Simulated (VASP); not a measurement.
Write the native input for VASP 6.6.1 that does the following.

* Task: relaxation of the atoms
* Functional: r2SCAN
* Potentials or basis: VASP PAW PBE potentials, release 64 (Sn_d, Te)
* Cutoff: 520 eV
* k mesh: 9 × 9 × 9
* Occupations: fermi-dirac, width 0.1 eV
* Spin: no spin polarisation
* Dipole correction: no
* Further INCAR settings: ALGO = Normal; EDIFF = 1e-06; IBRION = 2; EDIFFG = -0.01; NSW = 50

Crystal: SnTe.

```
CELL_PARAMETERS angstrom
0.00000 3.12111 3.12111
3.12111 0.00000 3.12111
3.12111 3.12111 0.00000
ATOMIC_POSITIONS crystal
Sn 0.00000 0.00000 0.00000
Te 0.50000 0.50000 0.50000
```

The input as run:

POSCAR

```
SnTe
1.0
    0.0000000000      3.1211069300      3.1211069300
    3.1211069300      0.0000000000      3.1211069300
    3.1211069300      3.1211069300      0.0000000000
Sn Te
1 1
Direct
    0.0000000000      0.0000000000      0.0000000000
    0.5000000000      0.5000000000      0.5000000000
```

INCAR.step1

```
SYSTEM = SnTe
PREC = Accurate
ENCUT = 520
ISMEAR = -1
SIGMA = 0.1
LREAL = .False.
LASPH = .True.
NELM = 60
GGA = PE
ALGO = Normal
EDIFF = 1E-4
LWAVE = .True.
LCHARG = .False.
```

INCAR.step2

```
SYSTEM = SnTe
PREC = Accurate
ENCUT = 520
EDIFF = 1E-6
ISMEAR = -1
SIGMA = 0.1
LREAL = .False.
LASPH = .True.
NELM = 60
ALGO = Normal
ISIF = 2
LWAVE = .False.
LCHARG = .False.
METAGGA = R2SCAN
LMIXTAU = .True.
IBRION = 2
NSW = 50
EDIFFG = -0.01
ISTART = 1
```

KPOINTS

```
Automatic mesh
0
Gamma
  9 9 9
  0 0 0
```

Potentials or basis: VASP PAW PBE potentials, release 64 (Sn_d, Te).

Run with:

```bash
$ cat potpaw_PBE.64/Sn_d/POTCAR potpaw_PBE.64/Te/POTCAR > POTCAR
$ cp INCAR.step1 INCAR
$ mpirun -np 1 vasp_std > vasp.out
$ cp INCAR.step2 INCAR
$ mpirun -np 1 vasp_std > vasp.out
```

It gave:

| Item | Value |
| --- | --- |
| Pressure after relaxing | 3.1 GPa |

Caveat: the relaxation stopped at its first step, so nothing moved; the PAW data sets were made with another functional, which shifts forces and pressure a little.

It took 2.6 min on 1 thread of Intel Xeon 8259CL, with other jobs on the host, peak memory 0.23 GiB.
